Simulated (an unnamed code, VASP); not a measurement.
# Si3N4 in VASP and in the unnamed code

```xyz
14
Lattice="-3.2214 3.2214 3.2214 3.2214 -3.2214 3.2214 3.2214 3.2214 -3.2214" Properties=species:S:1:pos:R:3 pbc="T T T"
Si    1.6107    2.4160    0.0000
Si    0.0000    1.6107    2.4160
Si    0.0000    4.8321    0.8053
Si    2.4160    0.0000    1.6107
Si    0.8053    0.0000    4.8321
Si    4.8321    0.8053    0.0000
N    -1.4093    1.8120    1.4093
N    -0.2014    0.2014    3.4227
N     3.0200    3.0200    3.0200
N     3.4227   -0.2014    0.2014
N     1.4093    1.4093    1.4093
N     1.8120    1.4093   -1.4093
N     0.2014    3.4227   -0.2014
N     1.4093   -1.4093    1.8120
```

Alike in both runs: task single point; functional PBE0; k mesh 4 × 4 × 4; no spin polarisation.

|  | VASP | unnamed code |
| --- | --- | --- |
| version | VASP 6.6.1 | unnamed code |
| potentials or method | VASP PAW PBE potentials, release 64 (Si, N) | plane waves, PAW |
| plane-wave cutoff (eV) | 520 | 420 |
| occupations | gaussian, width 0.01 eV | fixed |
| valence electrons in the cell | 64 | 64 |

```tsv
	VASP	unnamed code	unnamed code less VASP
gap on the k mesh at the Fermi level (eV)	6.30	6.30	-0.002
pressure (GPa)	-1.8	-1.2	+0.60
```

The unnamed code's warnings: stress exchange threshold loose, stress scf threshold loose.

How long it took:

|  | VASP | unnamed code |
| --- | --- | --- |
| wall time | not given | 45 s |
| run on | 4 cores (one MPI rank each) | 2 threads |
| processor | Intel Xeon Platinum 8259CL (Skylake/Cascade Lake) | AMD EPYC 7R13 (Zen 3) |
| GPUs | none | 1 NVIDIA H100 GPU |
| launch command | `mpirun -np 4 vasp_std > vasp.out` | not recorded |

Each time is that of a single run on a shared host, so it is rough. A time includes anything else that the run computed. The unnamed code was a development build.
